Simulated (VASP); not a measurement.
# Eu: relaxation of cell and atoms with PBEsol

Eu:

```
Eu
1.0
    -1.53910    1.53910    1.53910
     1.53910   -1.53910    1.53910
     1.53910    1.53910   -1.53910
Eu
1
Direct
  0.00000 0.00000 0.00000
```

```yaml
Program: VASP 6.6.1
Task: relaxation of cell and atoms
Functional: PBEsol
Potentials_or_basis: VASP PAW PBE potentials, release 64 (Eu)
Cutoff: 600 eV
k_mesh: 18 × 18 × 18
Occupations: gaussian, width 0.1 eV
Spin: no spin polarisation
Target_pressure: 18.75 GPa
Dipole_correction: no
Further_INCAR_settings: ALGO = Normal; EDIFF = 1e-07; IBRION = 2; EDIFFG = -0.004; NSW = 70; ISIF = 3
```

- Relaxed volume: 14.74 Å³/atom
- Relaxed cell: a = 2.675 Å, b = 2.675 Å, c = 2.675 Å, α = 109.47°, β = 109.47°, γ = 109.47°
- Space group after relaxing (to 0.1 Å): Im-3m (No. 229)
- Energy change on relaxing (the run minimises the enthalpy): -18.9 meV/atom
- Ionic steps: 22
- Pressure after relaxing: 18.7 GPa
- Band gap on the k mesh: zero (an odd number of electrons rules out a gap without spin polarisation)

Step by step:
```csv
step,energy change (eV),largest force (eV/Å),pressure (GPa),volume (Å³)
1,0.0000,0.0000,20.62,14.58
2,-0.0418,0.0000,16.38,14.95
3,-0.0189,0.0000,18.67,14.74
4,-0.0182,0.0000,18.70,14.73
5,-0.0172,0.0000,18.84,14.72
6,-0.0178,0.0000,19.30,14.73
7,-0.0210,0.0000,18.51,14.76
8,-0.0201,0.0000,18.27,14.75
9,-0.0190,0.0000,18.48,14.74
10,-0.0184,0.0000,18.66,14.73
11,-0.0182,0.0000,18.61,14.73
12,-0.0180,0.0000,18.65,14.73
13,-0.0179,0.0000,18.90,14.73
14,-0.0180,0.0000,18.85,14.73
15,-0.0180,0.0000,18.85,14.73
16,-0.0180,0.0000,18.85,14.73
17,-0.0180,0.0000,18.82,14.73
18,-0.0189,0.0000,18.81,14.74
19,-0.0214,0.0000,18.23,14.76
20,-0.0191,0.0000,18.67,14.74
21,-0.0190,0.0000,18.66,14.74
22,-0.0189,0.0000,18.72,14.74
```

Final structure:
```
CELL_PARAMETERS angstrom
-1.54450 1.54450 1.54450
1.54450 -1.54450 1.54450
1.54450 1.54450 -1.54450
ATOMIC_POSITIONS crystal
Eu 0.00000 0.00000 0.00000
```

Levels at points of the mesh, in eV from the Fermi level:
```csv
k point,band 6,band 7,band 8,band 9,band 10,band 11,band 12
"(0.00, 0.00, 0.00)",-0.95,-0.95,-0.95,0.42,0.42,0.42,0.84
"(0.50, 0.00, 0.00)",-0.86,-0.77,-0.49,-0.16,0.21,0.36,0.42
"(0.50, 0.50, 0.50)",-4.90,-0.67,-0.09,-0.09,-0.09,0.56,0.56
```

It took 7.7 min on 1 thread of Intel Xeon 8481C, with other jobs on the host, peak memory 0.22 GiB.

Caveat: the cell is relaxed towards a set pressure, so the run minimises the enthalpy, not the energy; the PAW data sets were made with another functional, which shifts forces and pressure a little; spin-orbit coupling is left out, which moves the levels of the heavy elements; semilocal functionals describe open f shells poorly, which spoils levels, moments and volumes. Spin polarisation is off, so any magnetic state and its effect on volume and gap are missing.
